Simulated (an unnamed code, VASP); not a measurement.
**SiSnSeS2 in VASP and in the unnamed code**

```
Si Sn Se S
1.0
     4.53789    0.00000    0.00000
     0.00000    4.53789    0.00000
     0.00000    0.00000    5.05111
Si Sn Se S
1 1 1 2
Cartesian
  2.2689 2.2689 2.5256
  0.0000 0.0000 0.0000
  2.2689 2.2689 0.0000
  2.2689 0.0000 2.5256
  0.0000 2.2689 2.5256
```

Change from the starting cell: species swapped into the SrNbNO2 type (P4/mmm, No. 123).

Alike in both runs: functional PBE; k mesh 3 × 3 × 3; occupations gaussian, width 0.15 eV; no spin polarisation.

The unnamed code relaxed the structure, and its values are those at the end. VASP's run is a single point on that final structure, the one shown.

|  | VASP | unnamed code |
| --- | --- | --- |
| version | VASP 6.6.1 | unnamed code |
| potentials or method | VASP PAW PBE potentials, release 64 (Si, Sn_d, Se, S) | scalar-relativistic, plane waves, PAW |
| plane-wave cutoff (eV) | 500 | 420 |
| valence electrons in the cell | 36 | 46 |

|  | VASP | unnamed code | unnamed code less VASP |
| --- | --- | --- | --- |
| gap on the k mesh at the Fermi level (eV) | none | none | - |
| pressure (GPa) | -0.3 | -0.2 | +0.09 |

A gap of «none» marks a metal or a gap that the smearing closes. VASP's potentials hold 36 valence electrons a cell and the unnamed code's 46, so a difference there can come from the potentials and not from the codes.

The k mesh is coarse, so the values compare programs but aren't converged.

Time and hardware:

- unnamed code: 5.2 s of wall time on 1 thread of an Intel Xeon 6975P-C (Granite Rapids), started by `dft run input.yaml --threads 1 --pin off --max-ram 2560MiB --backend cpu --events-out ev --progress --plain --runs-dir out`.

Each run was timed once on a shared host, so it is rough. The unnamed code's time covers its whole relaxation, of 5 steps. The unnamed code was a development build. These times show the scale of the cost.
